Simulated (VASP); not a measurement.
# GaAs (gw) (Imm2) in VASP: further runs

The runs below take GaAs (gw) through single point, with PBEsol.

Everything below comes from runs of VASP 6.6.1. Logs are shortened: lines on timing, memory, paths and dates and some standing lists are left out, and cuts for length are marked.

## (1) The cell of the first run

It takes space group Imm2 (No. 44, orthorhombic). The conventional cell has a = 4.001 Å, b = 4.042 Å, c = 5.634 Å, α = 90.00°, β = 90.00°, γ = 90.00°. Within 3.2 Å of Ga (site symmetry mm2) lie 4 As at 2.45 to 2.46 Å. Within 3.2 Å of As (site symmetry mm2) lie 4 Ga at 2.45 to 2.46 Å.

## (2) Single point, PBEsol

File INCAR:

```
SYSTEM = GaAs
ALGO = Normal ; EDIFF = 1E-6
ENCUT = 500 ; GGA = PS
GGA_COMPAT = .False. ; ISIF = 2
ISMEAR = 0 ; LASPH = .True.
LCHARG = .True. ; LELF = .True.
LREAL = .False. ; LVHAR = .True.
LWAVE = .False. ; NBANDS = 16
NELM = 120 ; PREC = Accurate
SIGMA = 0.01
```

File KPOINTS:

```
k-points
0
Gamma
  4 4 4
  0 0 0
```

File POSCAR:

```
GaAs
1.0
    0.0143807524      2.8436303531      2.8171173752
    2.8436303531      0.0143807524      2.8171173752
    2.8580111055      2.8580111055      0.0000000000
Ga As
1 1
Direct
    0.0007053331      0.0007053331     -0.0007053331
    0.2492946669      0.2492946669      0.2507053331
```

Potentials or basis: VASP PAW PBE potentials, release 64 (Ga_d, As).

Launch:

```sh
$ cat potpaw_PBE.64/Ga_d/POTCAR potpaw_PBE.64/As/POTCAR > POTCAR
$ mpirun -np 1 vasp_std > vasp.out
```

OUTCAR:

```text
SYSTEM = GaAs
   EDIFF = 1E-6
   ENCUT = 500
   GGA = PS
   ISIF = 2
   ISMEAR = 0
   LASPH = .True.
   LREAL = .False.
   NELM = 120
   PREC = Accurate

 ion  position               nearest neighbor table
   1  0.001  0.001  0.999-   2 2.45   2 2.45   2 2.46   2 2.46
   2  0.249  0.249  0.251-   1 2.45   1 2.45   1 2.46   1 2.46

  LATTYP: Found a body centered orthorhombic cell.
 ALAT       =     4.0011631566
 B/A-ratio  =     1.0101657714
 C/A-ratio  =     1.4081492131

  Lattice vectors:

 A1 = (   2.8436303531,   0.0143807524,  -2.8171173752)
 A2 = (  -2.8436303531,  -0.0143807524,  -2.8171173752)
 A3 = (   0.0143807524,   2.8436303531,   2.8171173752)

Analysis of symmetry for initial positions (statically):
=====================================================================
 Subroutine PRICEL returns:
 Original cell was already a primitive cell.

 Routine SETGRP: Setting up the symmetry group for a
 body centered orthorhombic supercell.

 Subroutine GETGRP returns: Found  4 space group operations
 (whereof  4 operations were pure point group operations)
 out of a pool of  8 trial point group operations.

The static configuration has the point symmetry C_2v.

Analysis of symmetry for dynamics (positions and initial velocities):
=====================================================================
 Subroutine PRICEL returns:
 Original cell was already a primitive cell.

 Routine SETGRP: Setting up the symmetry group for a
 body centered orthorhombic supercell.

 Subroutine GETGRP returns: Found  4 space group operations
 (whereof  4 operations were pure point group operations)
 out of a pool of  8 trial point group operations.

The dynamic configuration has the point symmetry C_2v.

 Subroutine INISYM returns: Found  4 space group operations
 (whereof  4 operations are pure point group operations),
 and found     1 'primitive' translations

----------------------------------------------------------------------------------------

                                     Primitive cell

  volume of cell :      45.5586

  direct lattice vectors                    reciprocal lattice vectors
     0.014380752  2.843630353  2.817117375    -0.176725305  0.176725305  0.177486392
     2.843630353  0.014380752  2.817117375     0.176725305 -0.176725305  0.177486392
     2.858011106  2.858011106  0.000000000     0.174946836  0.174946836 -0.177486392

  length of vectors
     4.002822841  4.002822841  4.041838067     0.306537252  0.306537252  0.304490082

  position of ions in fractional coordinates (direct lattice)
[... 72 lines left out ...]
   EDIFF  = 0.1E-05   stopping-criterion for ELM
   LREAL  =      F    real-space projection
   EDIFFG = 0.1E-04   stopping-criterion for IOM
   NSW    =      0    number of steps for IOM
   IBRION =     -1    ionic relax: 0-MD 1-quasi-New 2-CG
   NFREE  =      0    steps in history (QN), initial steepest desc. (CG)
   ISIF   =      2    stress and relaxation
   ISYM   =      2    0-nonsym 1-usesym 2-fastsym
   POTIM  = 0.5000    time-step for ionic-motion
   TEBEG  =    0.0;   TEEND  =   0.0 temperature during run
   PSTRESS=    0.0 pullay stress
   NELECT =      18.0000    total number of electrons
   NUPDOWN=      -1.0000    fix difference up-down
   EMIN   =  10.00;   EMAX   =-10.00  energy-range for DOS
   EFERMI =   0.00;   METHOD = LEGACY
   ISMEAR =     0;   SIGMA  =   0.01  broadening in eV -4-tet -1-fermi 0-gaus
   EFERMI_NEDOS =   21; number of points for ismear=-14 and -15
   IALGO  =     38    algorithm
   IMIX   =      4    mixing-type and parameters
     AMIX     =   0.40;   BMIX     =  1.00
     AMIX_MAG =   1.60;   BMIX_MAG =  1.00
  volume/ion in A,a.u.               =      22.78       153.72
  Fermi-wavevector in a.u.,A,eV,Ry     =   1.201275  2.270080 19.634032  1.443061
  Thomas-Fermi vector in A             =   2.337088
   LORBIT       =      0    0 simple, 1 ext, 2 COOP (PROOUT), +10 PAW based schemes
   GGA     = PS    functional components
   LHFCALC =     F    Hartree Fock is set to
   AEXX    =    0.0000 exact exchange contribution
   IVDW    =     0    specifies the selected vdW correction
   LEPSILON=     F    determine dielectric tensor
   LRPA    =     F    only Hartree local field effects (RPA)
 non-spin polarized calculation
 Gauss-broadening in eV      SIGMA  =   0.01
  energy-cutoff  :      500.00
  volume of cell :       45.56
 maximum number of plane-waves:      1168
 NGX is ok and might be reduce to    30
   NGX = 15   NGY = 15   NGZ = 15

 number of electron      17.9999991 magnetization

 Free energy of the ion-electron system (eV)
  ---------------------------------------------------
  ext. energy  EPLUGINS =         0.00000000
  ---------------------------------------------------
  free energy    TOTEN  =        -8.90497736 eV

  energy without entropy =       -8.90497736  energy(sigma->0) =       -8.90497736

 E-fermi :   3.9067     XC(G=0):  -9.7119

 val. band max:        3.8120562322   @ k =   0.0000   0.0000   0.0000
 cond. band min:       4.1548550698   @ k =   0.0000   0.0000   0.0000
 fundamental gap:      0.3427988376
 Fermi energy:         3.9066858586

 k-point     1 :       0.0000    0.0000    0.0000
  band No.  band energies     occupation
      1     -11.0421      2.00000
      2     -11.0419      2.00000
      3     -11.0396      2.00000
      4     -10.9656      2.00000
      5     -10.9640      2.00000
      6      -8.9178      2.00000
[... 319 lines left out ...]
      3     -10.9977      2.00000
      4     -10.9741      2.00000
      5     -10.9619      2.00000
      6      -6.3693      2.00000
[... 8 lines left out ...]
     15      15.7381      0.00000
     16      16.8607      0.00000

------------------------ aborting loop because EDIFF is reached ----------------------------------------

  FORCE on cell =-STRESS in cart. coord.  units (eV):
  Direction    XX          YY          ZZ          XY          YZ          ZX
  --------------------------------------------------------------------------------------
  -------------------------------------------------------------------------------------
  Total       -0.0523584     -0.0523584      0.1077650     -0.1441799      0.0000000      0.0000000
  in kB       -1.8413092     -1.8413092      3.7898181     -5.0704338      0.0000000      0.0000000
  external PRESSURE =       0.0357332 kB  Pullay stress =       0.0000000 kB

 VOLUME and BASIS-vectors are now :
 -----------------------------------------------------------------------------
  energy-cutoff  :      500.00
  volume of cell :       45.56
      direct lattice vectors                 reciprocal lattice vectors
     0.014380752  2.843630353  2.817117375    -0.176725305  0.176725305  0.177486392
     2.843630353  0.014380752  2.817117375     0.176725305 -0.176725305  0.177486392
     2.858011106  2.858011106  0.000000000     0.174946836  0.174946836 -0.177486392

 POSITION                                       TOTAL-FORCE (eV/Angst)
 -----------------------------------------------------------------------------------
      2.85801      2.85801      0.00397         0.000000      0.000000     -0.006298
      1.42901      1.42901      1.40458        -0.000000     -0.000000      0.006298
 -----------------------------------------------------------------------------------
    total drift:                               -0.000000     -0.000000      0.000243

  FREE ENERGIE OF THE ION-ELECTRON SYSTEM (eV)
  ---------------------------------------------------
  free  energy   TOTEN  =        -8.9049773623 eV

  energy  without entropy=       -8.9049773623  energy(sigma->0) =       -8.90497736
```

OSZICAR:

```text
N       E                     dE             d eps       ncg     rms          rms(c)
DAV:   1     0.824091026186E+02    0.82409E+02   -0.88219E+03   592   0.150E+03
DAV:   2    -0.282968058665E+01   -0.85239E+02   -0.81749E+02   648   0.316E+02
DAV:   3    -0.903666014950E+01   -0.62070E+01   -0.61875E+01   672   0.650E+01
DAV:   4    -0.913052876241E+01   -0.93869E-01   -0.93855E-01   752   0.876E+00
DAV:   5    -0.913195277899E+01   -0.14240E-02   -0.14239E-02   672   0.971E-01    0.298E+00
DAV:   6    -0.894177413002E+01    0.19018E+00   -0.25118E-01   888   0.949E+00    0.176E+00
DAV:   7    -0.890622506396E+01    0.35549E-01   -0.69741E-02   816   0.211E+00    0.555E-01
DAV:   8    -0.890462746693E+01    0.15976E-02   -0.11264E-02   752   0.120E+00    0.114E-01
DAV:   9    -0.890489603228E+01   -0.26857E-03   -0.84624E-04   688   0.357E-01    0.456E-02
DAV:  10    -0.890494641738E+01   -0.50385E-04   -0.65784E-05   856   0.836E-02    0.251E-02
DAV:  11    -0.890497745017E+01   -0.31033E-04   -0.36018E-05   624   0.611E-02    0.295E-03
DAV:  12    -0.890497736235E+01    0.87824E-07   -0.11747E-06   608   0.169E-02
   1 F= -.89049774E+01 E0= -.89049774E+01  d E =-.113551E-42
```

Run time: 26 s. Hardware: 1 thread of Intel Xeon 8259CL, shared host; peak memory 0.17 GiB.

Results:

| Quantity | Value |
| --- | --- |
| Free energy | -8.9050 eV |
| Pressure | 0.0 GPa |
| Largest force | 0.006 eV/Å |
| Band gap on the k mesh | 0.34 eV, direct |

Forces on the atoms (eV/Å):
```
Ga   0.000  0.000 -0.006
As   0.000  0.000  0.006
```

Stress tensor (GPa, compression positive):
```
-0.18 -0.51  0.00
-0.51 -0.18  0.00
 0.00  0.00  0.38
```

Caveat: the k points lie up to 0.48 Å⁻¹ apart; the PAW data sets were made with another functional, which shifts forces and pressure a little.

## (3) Single point, PBEsol

File INCAR:

```
PREC = Accurate
ENCUT = 500
EDIFF = 1E-6
ISMEAR = 0
SIGMA = 0.01
LREAL = F
LASPH = T
NELM = 120
ALGO = Normal
ISIF = 2
LWAVE = F
LCHARG = F
GGA = PS
NBANDS = 16
GGA_COMPAT = F
```

File KPOINTS:

```
Automatic mesh
0
Gamma
  4 4 4
```

POSCAR is that of step 2.

Potentials or basis: VASP PAW PBE potentials, release 64 (Ga_d, As).

Launch:

```sh
$ cat potpaw_PBE.64/Ga_d/POTCAR potpaw_PBE.64/As/POTCAR > POTCAR
$ mpirun -np 1 vasp_std > vasp.out
```

It took 26 s on 1 thread of Intel Xeon 8259CL, shared host; peak memory 0.17 GiB.

It converged, with:

```
Free energy            : -8.9050 eV
Pressure               : 0.0 GPa
Largest force          : 0.006 eV/Å
Band gap on the k mesh : 0.34 eV, direct
```

Forces in eV/Å, atoms in the order of the input:
```
Ga   0.000  0.000 -0.006
As   0.000  0.000  0.006
```

Stress tensor (GPa, compression positive):
```
-0.18 -0.51  0.00
-0.51 -0.18  0.00
 0.00  0.00  0.38
```

Levels at points of the mesh, in eV from the valence-band top:
| k point | band 6 | band 7 | band 8 | band 9 | band 10 | band 11 | band 12 | band 13 |
| --- | --- | --- | --- | --- | --- | --- | --- | --- |
| (0.00, 0.00, 0.00) | -12.73 | -0.09 | -0.01 | 0.00 | 0.34 | 3.57 | 3.60 | 3.68 |
| (0.50, 0.00, 0.00) | -10.95 | -6.69 | -1.25 | -1.15 | 0.80 | 4.44 | 4.54 | 7.49 |
| (0.50, 0.50, 0.00) | -10.21 | -6.84 | -2.82 | -2.70 | 1.23 | 1.49 | 9.98 | 10.03 |
| (0.00, 0.00, 0.50) | -10.99 | -6.70 | -1.17 | -1.13 | 0.90 | 4.52 | 4.55 | 7.54 |
| (0.50, 0.00, 0.50) | -10.24 | -6.89 | -2.70 | -2.69 | 1.32 | 1.55 | 9.95 | 10.02 |

Caveat: the k points lie up to 0.48 Å⁻¹ apart; the PAW data sets were made with another functional, which shifts forces and pressure a little.
